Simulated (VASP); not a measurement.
Input of a VASP 6.6.1 run:

INCAR

```
ALGO = Normal
EDIFF = 1E-7
ENCUT = 520
GGA = PE
ISIF = 2
ISMEAR = 0
LASPH = True
LCHARG = False
LREAL = False
LWAVE = False
NBANDS = 16
NELM = 60
PREC = Accurate
SIGMA = 0.15
```

The input KPOINTS:

```
k-points
0
Gamma
  22 22 22
```

Contents of POSCAR:

```
GaSb
1.0
   -2.7657340177      2.7657340177      1.5810862690
    2.7657340177     -2.7657340177      1.5810862690
    2.7657340177      2.7657340177     -1.5810862690
Ga Sb
1 1
Direct
    0.2500000000      0.7500000000      0.5000000000
    0.0000000000      0.0000000000      0.0000000000
```

Potentials or basis: VASP PAW PBE potentials, release 64 (Ga_d, Sb).

The run is started by

```sh
$ cat potpaw_PBE.64/Ga_d/POTCAR potpaw_PBE.64/Sb/POTCAR > POTCAR
$ mpirun -np 1 vasp_std > vasp.out
```

Q: What does it give for the band gap on the k mesh?

A: Zero (bands 9 and 10 overlap by 4.80 eV).

Q: Estimate the pressure.

A: 0.0 GPa.

Stress tensor (GPa, compression positive):
```
 0.08  0.00  0.00
 0.00  0.08  0.00
 0.00  0.00 -0.16
```

Caveat: spin-orbit coupling is left out, which moves the levels of the heavy elements.

The PBE single point behind this (2 atoms in its input) needed 4.6 min of wall time on one MPI rank of AMD EPYC 9R45 (Zen 5). The host was shared with other jobs, which can slow a run.
